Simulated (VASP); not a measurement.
# PtS2 in VASP: further runs, part 2 of 2

VASP 6.6.1.

**4. Single point, PBE+D3(BJ)**

Input file INCAR:

```
PREC = Accurate
ENCUT = 400
EDIFF = 1E-6
ISMEAR = 0
SIGMA = 0.05
LREAL = F
LASPH = T
NELM = 120
ALGO = Normal
ISIF = 2
LWAVE = F
LCHARG = F
LDIPOL = T
IDIPOL = 3
DIPOL = 0.5 0.5 0.376
GGA = PE
IVDW = 12
NBANDS = 31
GGA_COMPAT = F
NELMDL = -8
```

Input file KPOINTS:

```
Automatic mesh
0
Gamma
  9 9 1
```

Input file POSCAR:

```
PtS2
1.0
    3.5412330581      0.0000000000      0.0000000000
   -1.7706165290      3.0667977890      0.0000000000
    0.0000000000      0.0000000000     22.4677902592
Pt S
2 4
Direct
    0.0000000000      0.0000000000      0.2555635200
   -0.3333333333      0.3333333333      0.4969711113
    0.3333333333      0.6666666667      0.3108403207
    0.6666666667      0.3333333333      0.2002867193
    0.0000000000      1.0000000000      0.5522479121
    0.3333333333      0.6666666667      0.4416943106
```

Potentials or basis: VASP PAW PBE potentials, release 64 (Pt, S).

Started as:

```console
> cat potpaw_PBE.64/Pt/POTCAR potpaw_PBE.64/S/POTCAR > POTCAR
> mpirun -np 1 vasp_std > vasp.out
```

OUTCAR:

```text
PREC = Accurate
   ENCUT = 400
   EDIFF = 1E-6
   ISMEAR = 0
   LREAL = F
   LASPH = T
   NELM = 120
   ISIF = 2
   GGA = PE
   IVDW = 12
   NELMDL = -8
 IVDW          = 12

 ion  position               nearest neighbor table
   1  0.000  0.000  0.256-   3 2.39   4 2.39   3 2.39   4 2.39   4 2.39   3 2.39
   2  0.667  0.333  0.497-   6 2.39   6 2.39   6 2.39   5 2.39   5 2.39   5 2.39
   3  0.333  0.667  0.311-   1 2.39   1 2.39   1 2.39
   4  0.667  0.333  0.200-   1 2.39   1 2.39   1 2.39
   5  0.000  0.000  0.552-   2 2.39   2 2.39   2 2.39
   6  0.333  0.667  0.442-   2 2.39   2 2.39   2 2.39

  LATTYP: Found a hexagonal cell.
 ALAT       =     3.5412330581
 C/A-ratio  =     6.3446234378

  Lattice vectors:

 A1 = (   3.5412330581,   0.0000000000,   0.0000000000)
 A2 = (  -1.7706165290,   3.0667977890,   0.0000000000)
 A3 = (   0.0000000000,   0.0000000000,  22.4677902592)

Analysis of symmetry for initial positions (statically):
=====================================================================
 Subroutine PRICEL returns:
 Original cell was already a primitive cell.

 Routine SETGRP: Setting up the symmetry group for a
 hexagonal supercell.

 Subroutine GETGRP returns: Found 12 space group operations
 (whereof  6 operations were pure point group operations)
 out of a pool of 24 trial point group operations.

The static configuration has the point symmetry C_3v.
 The point group associated with its full space group is D_3d.

Analysis of symmetry for dynamics (positions and initial velocities):
=====================================================================
 Subroutine PRICEL returns:
 Original cell was already a primitive cell.

 Routine SETGRP: Setting up the symmetry group for a
 hexagonal supercell.

 Subroutine GETGRP returns: Found 12 space group operations
 (whereof  6 operations were pure point group operations)
 out of a pool of 24 trial point group operations.

The dynamic configuration has the point symmetry C_3v.
 The point group associated with its full space group is D_3d.

[... 122 lines left out ...]
   LEPSILON=     F    determine dielectric tensor
   LRPA    =     F    only Hartree local field effects (RPA)
 non-spin polarized calculation
 Gauss-broadening in eV      SIGMA  =   0.05
  energy-cutoff  :      400.00
  volume of cell :      244.01
 maximum number of plane-waves:      4458
 NGX is ok and might be reduce to    24
   NGX = 11   NGY = 11   NGZ = 73

 number of electron      43.9999985 magnetization

 dipolmoment           0.000000      0.000000     -0.000018 electrons x Angstroem

 Free energy of the ion-electron system (eV)
  ---------------------------------------------------
  ext. energy  EPLUGINS =         0.00000000
  ---------------------------------------------------
  free energy    TOTEN  =       -30.64243125 eV

  energy without entropy =      -30.64243125  energy(sigma->0) =      -30.64243125

 E-fermi :   0.2445     XC(G=0):  -5.3806

 val. band max:       -0.0425376768   @ k =   0.1111   0.1111   0.0000
 cond. band min:       0.7717306648   @ k =   0.2222   0.0000   0.0000
 fundamental gap:      0.8142683417
 Fermi energy:         0.2445040544

 k-point     1 :       0.0000    0.0000    0.0000
  band No.  band energies     occupation
      1     -14.9897      2.00000
      2     -14.8297      2.00000
      3     -12.8831      2.00000
      4     -12.5523      2.00000
      5      -6.5154      2.00000
      6      -6.3818      2.00000
[... 397 lines left out ...]
     30       7.8887      0.00000
     31       8.0379      0.00000

------------------------ aborting loop because EDIFF is reached ----------------------------------------

 vacuum level on the upper side and lower side of the slab       (xc-potential included)        -0.244        -0.244

 Edisp (eV)   -1.98435

 E8    (eV) :    -0.8216

  FORCE on cell =-STRESS in cart. coord.  units (eV):
  Direction    XX          YY          ZZ          XY          YZ          ZX
  --------------------------------------------------------------------------------------
  -------------------------------------------------------------------------------------
  Total      -0.08402    -0.08402     1.59109    -0.00000     0.00000    -0.00000
  in kB      -0.55170    -0.55170    10.44730    -0.00000     0.00000    -0.00000
  external pressure =        3.11 kB  Pullay stress =        0.00 kB

 VOLUME and BASIS-vectors are now :
 -----------------------------------------------------------------------------
  energy-cutoff  :      400.00
  volume of cell :      244.01
      direct lattice vectors                 reciprocal lattice vectors
     3.541233058  0.000000000  0.000000000     0.282387514  0.163036507  0.000000000
    -1.770616529  3.066797789  0.000000000     0.000000000  0.326073015  0.000000000
     0.000000000  0.000000000 22.467790259     0.000000000  0.000000000  0.044508160

 POSITION                                       TOTAL-FORCE (eV/Angst)
 -----------------------------------------------------------------------------------
      0.00000      0.00000      5.74195         0.000000     -0.000000     -0.064236
      1.77062      1.02227     11.16584         0.000000      0.000000      0.064236
     -0.00000      2.04453      6.98390        -0.000000      0.000000     -0.542321
      1.77062      1.02227      4.50000        -0.000000      0.000000      0.036033
      0.00000      0.00000     12.40779         0.000000      0.000000     -0.036033
     -0.00000      2.04453      9.92390         0.000000      0.000000      0.542321
 -----------------------------------------------------------------------------------
    total drift:                                0.000000     -0.000000     -0.000607

  FREE ENERGIE OF THE ION-ELECTRON SYSTEM (eV)
  ---------------------------------------------------
  free  energy   TOTEN  =       -32.6267807248 eV

  energy  without entropy=      -32.6267807248  energy(sigma->0) =      -32.62678072

 vacuum level on the upper side and lower side of the slab         5.373         5.372
```

OSZICAR:

```text
N       E                     dE             d eps       ncg     rms          rms(c)
DAV:   1     0.275539840384E+03    0.27554E+03   -0.15672E+04   744   0.946E+02
DAV:   2    -0.796765177651E+01   -0.28351E+03   -0.27069E+03   975   0.212E+02
DAV:   3    -0.326512739710E+02   -0.24684E+02   -0.24191E+02   923   0.674E+01
[... 19 lines left out ...]
DAV:  23    -0.306424243210E+02   -0.55493E-05   -0.10069E-06   582   0.478E-03    0.163E-02
DAV:  24    -0.306424254056E+02   -0.10846E-05   -0.12255E-07   617   0.181E-03    0.128E-02
DAV:  25    -0.306424277510E+02   -0.23454E-05   -0.76366E-07   561   0.410E-03    0.208E-03
DAV:  26    -0.306424305902E+02   -0.28392E-05   -0.22453E-07   589   0.239E-03    0.497E-03
DAV:  27    -0.306424312499E+02   -0.65972E-06   -0.53644E-08   603   0.105E-03
   1 F= -.32626781E+02 E0= -.32626781E+02  d E =-.101611E-16
```

Wall time 2.5 min (1 thread of Intel Xeon 8481C, shared host); peak memory 0.29 GiB.

What came out:

```yaml
Free_energy: -32.6268 eV
Largest_force: 0.542 eV/Å
Band_gap_on_the_k_mesh: 0.81 eV (least direct gap 0.99 eV)
Dispersion_energy_per_atom: -0.331 eV
```

Forces on the atoms (eV/Å):
```
Pt   0.000  0.000 -0.064
Pt   0.000  0.000  0.064
S    0.000  0.000 -0.542
S    0.000  0.000  0.036
S    0.000  0.000 -0.036
S    0.000  0.000  0.542
```

Levels at points of the mesh, in eV from the valence-band top:
```tsv
k point	band 19	band 20	band 21	band 22	band 23	band 24	band 25	band 26
(0.00, 0.00, 0.00)	-1.15	-0.98	-0.98	-0.43	2.30	2.30	2.55	2.55
```

Caveat: spin-orbit coupling is left out, which moves the levels of the heavy elements.

**5. Overview**

| cell | gap on the mesh (eV) | largest force (eV/Å) |
| --- | --- | --- |
| as given, atomic positions A | 1.29 | 0.08 |
| as given, atomic positions B | 1.69 | 0.04 |
| as given, atomic positions C | 0.81 | 0.54 |

Alike in all rows: task single point; level PBE+D3(BJ); potentials or basis VASP PAW PBE potentials, release 64 (Pt, S); no spin polarisation; k mesh 9 × 9 × 1; cutoff (eV) 400; smearing gaussian 0.05 eV.

Caveats: spin-orbit coupling is left out, which moves the levels of the heavy elements.

Absolute energies hang on the potentials; compare differences alone.
